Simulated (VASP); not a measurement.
# Nb (Im-3m) in VASP: single point with r2SCAN

Aim: the single point of Nb with r2SCAN.

All numbers are computed with VASP 6.6.1; they aren't measurements. Logs are shortened: lines on timing, memory, paths and dates and some standing lists are left out, and cuts for length are marked.

## (1) The cell of the first run

The structure is cubic, space group Im-3m (No. 229). Conventional cell: a = 3.318 Å, b = 3.318 Å, c = 3.318 Å, α = 90.00°, β = 90.00°, γ = 90.00°. Nb (site symmetry m-3m) has 14 Nb at 2.87 to 3.32 Å within 3.8 Å.

## (2) Single point, r2SCAN

POSCAR

```
Nb
1.0
   -1.6588161896      1.6588161896      1.6588161896
    1.6588161896     -1.6588161896      1.6588161896
    1.6588161896      1.6588161896     -1.6588161896
Nb
1
Direct
    0.0000000000      0.0000000000      0.0000000000
```

INCAR.step1

```
ALGO = Normal
EDIFF = 1E-5
ENCUT = 550
GGA = PE
GGA_COMPAT = False
ISMEAR = 0
LASPH = True
LCHARG = False
LREAL = False
LWAVE = True
NBANDS = 12
NELM = 120
PREC = Accurate
SIGMA = 0.1
```

INCAR.step2

```
ALGO = Normal
EDIFF = 1E-6
ENCUT = 550
GGA_COMPAT = False
ISIF = 2
ISMEAR = 0
ISTART = 1
LASPH = True
LCHARG = True
LELF = True
LMIXTAU = True
LREAL = False
LVHAR = True
LWAVE = False
METAGGA = R2SCAN
NBANDS = 12
NELM = 120
PREC = Accurate
SIGMA = 0.1
```

KPOINTS

```
k-points
0
Gamma
  8 8 8
```

Potentials or basis: VASP PAW PBE potentials, release 64 (Nb_sv).

Launch:

```sh
cat potpaw_PBE.64/Nb_sv/POTCAR > POTCAR
cp INCAR.step1 INCAR
mpirun -np 1 vasp_std > vasp.out
cp INCAR.step2 INCAR
mpirun -np 1 vasp_std > vasp.out
```

OUTCAR:

```text
EDIFF = 1E-6
   ENCUT = 550
   ISIF = 2
   ISMEAR = 0
   ISTART = 1
   LASPH = True
   LREAL = False
   METAGGA = R2SCAN
   NELM = 120
   PREC = Accurate

 ion  position               nearest neighbor table
   1  0.000  0.000  0.000-

  LATTYP: Found a body centered cubic cell.
 ALAT       =     3.3176323792

  Lattice vectors:

 A1 = (  -1.6588161896,   1.6588161896,   1.6588161896)
 A2 = (   1.6588161896,  -1.6588161896,   1.6588161896)
 A3 = (   1.6588161896,   1.6588161896,  -1.6588161896)

Analysis of symmetry for initial positions (statically):
=====================================================================
 Subroutine PRICEL returns:
 Original cell was already a primitive cell.

 Routine SETGRP: Setting up the symmetry group for a
 body centered cubic supercell.

 Subroutine GETGRP returns: Found 48 space group operations
 (whereof 48 operations were pure point group operations)
 out of a pool of 48 trial point group operations.

The static configuration has the point symmetry O_h .

Analysis of symmetry for dynamics (positions and initial velocities):
=====================================================================
 Subroutine PRICEL returns:
 Original cell was already a primitive cell.

 Routine SETGRP: Setting up the symmetry group for a
 body centered cubic supercell.

 Subroutine GETGRP returns: Found 48 space group operations
 (whereof 48 operations were pure point group operations)
 out of a pool of 48 trial point group operations.

The dynamic configuration has the point symmetry O_h .

 Subroutine INISYM returns: Found 48 space group operations
 (whereof 48 operations are pure point group operations),
 and found     1 'primitive' translations

----------------------------------------------------------------------------------------

                                     Primitive cell

  volume of cell :      18.2581

  direct lattice vectors                    reciprocal lattice vectors
    -1.658816190  1.658816190  1.658816190     0.000000000  0.301419773  0.301419773
     1.658816190 -1.658816190  1.658816190     0.301419773  0.000000000  0.301419773
     1.658816190  1.658816190 -1.658816190     0.301419773  0.301419773  0.000000000

  length of vectors
     2.873153921  2.873153921  2.873153921     0.426271932  0.426271932  0.426271932

  position of ions in fractional coordinates (direct lattice)
     0.000000000  0.000000000  0.000000000

  ion indices of the primitive-cell ions
   primitive index   ion index
                 1           1

----------------------------------------------------------------------------------------

 KPOINTS: k-points

Automatic generation of k-mesh.
 Grid dimensions read from file:
 generate k-points for:    8    8    8

 Generating k-lattice:

  Cartesian coordinates                     Fractional coordinates (reciprocal lattice)
     0.000000000  0.037677472  0.037677472     0.125000000  0.000000000  0.000000000
     0.037677472  0.000000000  0.037677472     0.000000000  0.125000000  0.000000000
     0.037677472  0.037677472  0.000000000     0.000000000  0.000000000  0.125000000

  Length of vectors
     0.053283991  0.053283991  0.053283991

  Shift w.r.t. Gamma in fractional coordinates (k-lattice)
     0.000000000  0.000000000  0.000000000

 Subroutine IBZKPT returns following result:
 ===========================================

 Found     29 irreducible k-points:

 Following reciprocal coordinates:
            Coordinates               Weight
  0.000000  0.000000  0.000000      1.000000
  0.125000  0.000000  0.000000     12.000000
  0.250000  0.000000  0.000000     12.000000
  0.375000  0.000000  0.000000     12.000000
  0.500000  0.000000  0.000000      6.000000
  0.125000  0.125000  0.000000     24.000000
[... 16 lines left out ...]
 -0.250000  0.250000  0.250000      6.000000
 -0.375000  0.375000  0.250000     24.000000
 [... further k-points ...]
   k-points           NKPTS =     29   k-points in BZ     NKDIM =     29   number of bands    NBANDS=     12
   number of dos      NEDOS =    301   number of ions     NIONS =      1
   total plane-waves  NPLWV =  13824
   dimension x,y,z NGX =    24 NGY =   24 NGZ =   24
   dimension x,y,z NGXF=    48 NGYF=   48 NGZF=   48
   ions per type =               1
   NGX,Y,Z   is equivalent  to a cutoff of  13.89, 13.89, 13.89 a.u.
   NGXF,Y,Z  is equivalent  to a cutoff of  27.77, 27.77, 27.77 a.u.
 SYSTEM =  unknown system
   PREC   = accura    normal or accurate (medium, high low for compatibility)
   ISTART =      1    job   : 0-new  1-cont  2-samecut
   ICHARG =      0    charge: 1-file 2-atom 10-const
   ISPIN  =      1    spin polarized calculation?
   LNONCOLLINEAR =      F non collinear calculations
   LSORBIT =      F    spin-orbit coupling
   LASPH  =      T    aspherical Exc in radial PAW
   ENCUT  =  550.0 eV  40.42 Ry    6.36 a.u.   5.49  5.49  5.49*2*pi/ulx,y,z
   NELM   =    120;   NELMIN=  2; NELMDL=  0     # of ELM steps
   EDIFF  = 0.1E-05   stopping-criterion for ELM
   LREAL  =      F    real-space projection
   EDIFFG = 0.1E-04   stopping-criterion for IOM
   NSW    =      0    number of steps for IOM
   IBRION =     -1    ionic relax: 0-MD 1-quasi-New 2-CG
   NFREE  =      0    steps in history (QN), initial steepest desc. (CG)
   ISIF   =      2    stress and relaxation
   ISYM   =      2    0-nonsym 1-usesym 2-fastsym
   POTIM  = 0.5000    time-step for ionic-motion
   TEBEG  =    0.0;   TEEND  =   0.0 temperature during run
   PSTRESS=    0.0 pullay stress
   NELECT =      13.0000    total number of electrons
   NUPDOWN=      -1.0000    fix difference up-down
   EMIN   =  10.00;   EMAX   =-10.00  energy-range for DOS
   EFERMI =   0.00;   METHOD = LEGACY
   ISMEAR =     0;   SIGMA  =   0.10  broadening in eV -4-tet -1-fermi 0-gaus
   EFERMI_NEDOS =   21; number of points for ismear=-14 and -15
   IALGO  =     38    algorithm
   IMIX   =      4    mixing-type and parameters
     AMIX     =   0.40;   BMIX     =  1.00
     AMIX_MAG =   1.60;   BMIX_MAG =  1.00
  volume/ion in A,a.u.               =      18.26       123.21
  Fermi-wavevector in a.u.,A,eV,Ry     =   1.461855  2.762506 29.075930  2.137021
  Thomas-Fermi vector in A             =   2.578137
   LORBIT       =      0    0 simple, 1 ext, 2 COOP (PROOUT), +10 PAW based schemes
   METAGGA = R2SCAN    functional components
   LHFCALC =     F    Hartree Fock is set to
   AEXX    =    0.0000 exact exchange contribution
   IVDW    =     0    specifies the selected vdW correction
   LEPSILON=     F    determine dielectric tensor
   LRPA    =     F    only Hartree local field effects (RPA)
 non-spin polarized calculation
 Gauss-broadening in eV      SIGMA  =   0.10
  energy-cutoff  :      550.00
  volume of cell :       18.26
 maximum number of plane-waves:       555
 NGX is ok and might be reduce to    24

 number of electron      12.9999999 magnetization

 Free energy of the ion-electron system (eV)
  ---------------------------------------------------
  ext. energy  EPLUGINS =         0.00000000
  ---------------------------------------------------
  free energy    TOTEN  =       -24.87408805 eV

  energy without entropy =      -24.86854404  energy(sigma->0) =      -24.87131605

 E-fermi :  10.8118     XC(G=0): -13.5509

 val. band max:       10.7804510326   @ k =  -0.2500   0.2500   0.1250
 cond. band min:      10.8427523153   @ k =   0.2500   0.0000   0.0000
 fundamental gap:      0.0623012828
 Fermi energy:        10.8118212411

 k-point     1 :       0.0000    0.0000    0.0000
  band No.  band energies     occupation
      1     -45.2518      2.00000
      2     -19.8194      2.00000
      3     -19.8194      2.00000
      4     -19.8194      2.00000
      5       4.6798      2.00000
      6      11.3877      0.00000
      7      11.3877      0.00000
      8      11.3877      0.00000
      9      14.4527      0.00000
     10      14.4527      0.00000
     11      25.7850      0.00000
     12      25.7850      0.00000

 k-point     2 :       0.1250    0.0000    0.0000
  band No.  band energies     occupation
      1     -45.2153      2.00000
      2     -20.0363      2.00000
      3     -19.8849      2.00000
      4     -19.8212      2.00000
      5       5.3201      2.00000
      6      11.0014      0.00733
      7      11.2447      0.00000
      8      12.0108      0.00000
      9      13.9779      0.00000
     10      14.4603      0.00000
     11      26.2271      0.00000
     12      26.9084      0.00000

 k-point     3 :       0.2500    0.0000    0.0000
  band No.  band energies     occupation
      1     -45.1261      2.00000
      2     -20.5387      2.00000
      3     -20.0399      2.00000
      4     -19.8257      2.00000
      5       6.7136      2.00000
      6      10.1996      2.00000
      7      10.8428      0.66180
      8      13.7503      0.00000
      9      13.8964      0.00000
     10      14.5998      0.00000
     11      25.8882      0.00000
     12      27.4324      0.00000

 k-point     4 :       0.3750    0.0000    0.0000
  band No.  band energies     occupation
      1     -45.0353      2.00000
      2     -21.0148      2.00000
      3     -20.1909      2.00000
      4     -19.8305      2.00000
      5       7.2191      2.00000
      6       9.5256      2.00000
      7      11.8385      0.00000
      8      14.3710      0.00000
      9      14.9455      0.00000
     10      16.0960      0.00000
     11      23.9904      0.00000
     12      24.9046      0.00000

 k-point     5 :       0.5000    0.0000    0.0000
  band No.  band energies     occupation
      1     -44.9973      2.00000
      2     -21.2054      2.00000
      3     -20.2523      2.00000
      4     -19.8325      2.00000
      5       7.0948      2.00000
      6       9.2736      2.00000
      7      13.1252      0.00000
      8      14.4631      0.00000
      9      15.1755      0.00000
     10      17.4741      0.00000
     11      23.0555      0.00000
     12      23.4088      0.00000
[... 228 lines left out ...]
      1     -44.9312      2.00000
      2     -20.8163      2.00000
      3     -20.8163      2.00000
      4     -20.0806      2.00000
      5       9.2925      2.00000
      6       9.2925      2.00000
      7       9.6617      2.00000
      8      14.8924      0.00000
      9      14.8924      0.00000
     10      21.8871      0.00000
     11      22.4581      0.00000
     12      22.4581      0.00000

 k-point    22 :       0.2500    0.2500    0.2500
  band No.  band energies     occupation
      1     -44.9770      2.00000
      2     -20.5220      2.00000
      3     -20.5220      2.00000
      4     -20.5220      2.00000
      5       9.7616      2.00000
      6       9.7616      2.00000
      7       9.7616      2.00000
      8      15.3142      0.00000
      9      15.3142      0.00000
     10      20.9450      0.00000
     11      23.2063      0.00000
     12      23.2063      0.00000

 k-point    23 :      -0.2500    0.2500    0.2500
  band No.  band energies     occupation
      1     -45.0190      2.00000
      2     -20.5679      2.00000
      3     -20.2815      2.00000
      4     -20.2815      2.00000
      5       8.2581      2.00000
      6       9.8990      2.00000
      7      11.9588      0.00000
      8      11.9588      0.00000
      9      13.5828      0.00000
     10      15.9374      0.00000
     11      26.2553      0.00000
     12      29.6802      0.00000

 k-point    24 :      -0.3750    0.3750    0.2500
  band No.  band energies     occupation
      1     -44.9420      2.00000
      2     -20.8462      2.00000
      3     -20.4462      2.00000
      4     -20.3249      2.00000
      5       8.4825      2.00000
      6       9.0220      2.00000
      7      11.9596      0.00000
      8      12.7441      0.00000
      9      15.5633      0.00000
     10      17.0168      0.00000
     11      25.2206      0.00000
     12      27.1368      0.00000

 [... further k-points ...]

------------------------ aborting loop because EDIFF is reached ----------------------------------------

  FORCE on cell =-STRESS in cart. coord.  units (eV):
  Direction    XX          YY          ZZ          XY          YZ          ZX
  --------------------------------------------------------------------------------------
  -------------------------------------------------------------------------------------
  Total       -0.2520732     -0.2520732     -0.2520732      0.0000000     -0.0000000     -0.0000000
  in kB      -22.1198682    -22.1198682    -22.1198682      0.0000000     -0.0000000     -0.0000000
  external PRESSURE =     -22.1198682 kB  Pullay stress =       0.0000000 kB

 VOLUME and BASIS-vectors are now :
 -----------------------------------------------------------------------------
  energy-cutoff  :      550.00
  volume of cell :       18.26
      direct lattice vectors                 reciprocal lattice vectors
    -1.658816190  1.658816190  1.658816190     0.000000000  0.301419773  0.301419773
     1.658816190 -1.658816190  1.658816190     0.301419773  0.000000000  0.301419773
     1.658816190  1.658816190 -1.658816190     0.301419773  0.301419773  0.000000000

 POSITION                                       TOTAL-FORCE (eV/Angst)
 -----------------------------------------------------------------------------------
      0.00000      0.00000      0.00000        -0.000000     -0.000000      0.000000
 -----------------------------------------------------------------------------------
    total drift:                                0.000000      0.000000     -0.000000

  FREE ENERGIE OF THE ION-ELECTRON SYSTEM (eV)
  ---------------------------------------------------
  free  energy   TOTEN  =       -24.8740880488 eV

  energy  without entropy=      -24.8685440431  energy(sigma->0) =      -24.87131605
```

Wall time 22 s (1 thread of Intel Xeon (Emerald Rapids), shared host); peak memory 0.14 GiB.

What came out:

* Free energy: -24.8741 eV
* Pressure: -2.2 GPa
* Band gap on the k mesh: zero (an odd number of electrons rules out a gap without spin polarisation)

Caveat: the PAW data sets were made with another functional, which shifts forces and pressure a little.

The gap in the log of VASP goes by the Fermi energy; the results here count the filled bands.